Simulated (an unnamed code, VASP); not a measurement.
ZnS in VASP and in the unnamed code

```
Zn S
1.0
     3.82270    0.00000    0.00000
    -1.91135    3.31056    0.00000
     0.00000    0.00000    6.26070
Zn S
2 2
Direct
  0.33333 0.66667 0.00000
  0.66667 0.33333 0.50000
  0.33333 0.66667 0.37480
  0.66667 0.33333 0.87480
```

Alike in both runs: task electric field gradients; functional PBE; k mesh 13 × 13 × 7; occupations fermi-dirac, width 0.02 eV; no spin polarisation.

```csv
,VASP,unnamed code
version,VASP 6.6.1,unnamed code
potentials or method,"VASP PAW PBE potentials, release 64 (Zn, S)","plane-wave PAW, scalar-relativistic"
plane-wave cutoff (eV),520,420
valence electrons in the cell,36,36
```

|  | VASP | unnamed code | unnamed code less VASP |
| --- | --- | --- | --- |
| gap on the k mesh at the Fermi level (eV) | 2.17 | 2.17 | -0.004 |
| pressure (GPa) | 1.5 | 1.4 | -0.17 |
| traceless stress, the component that is largest in VASP (GPa) | 0.10 | 0.09 | -0.003 |
| rms of the force components (eV/Å) | 0.003 | 0.003 | -0.0003 |
| size of Vzz on the site where it differs most (V/Å²) | 0.6 | 0.5 | -0.09 |

Atom by atom the forces differ by 0.000 eV/Å (rms over components). With one functional, cell and mesh, what is left measures potentials, basis and numerics.

Cost of the runs:

- unnamed code: 15 s of wall time on 1 thread of an Intel Xeon 6975P-C (Granite Rapids), started by `dft run input.yaml --threads 1 --pin off --max-ram 3072MiB --backend cpu --events-out ev --progress --plain --runs-dir out`.

Each time is that of a single run on a host shared with other jobs, which can slow it. A time includes anything else that the run computed. The unnamed code was a development build. These times show the scale of the cost.
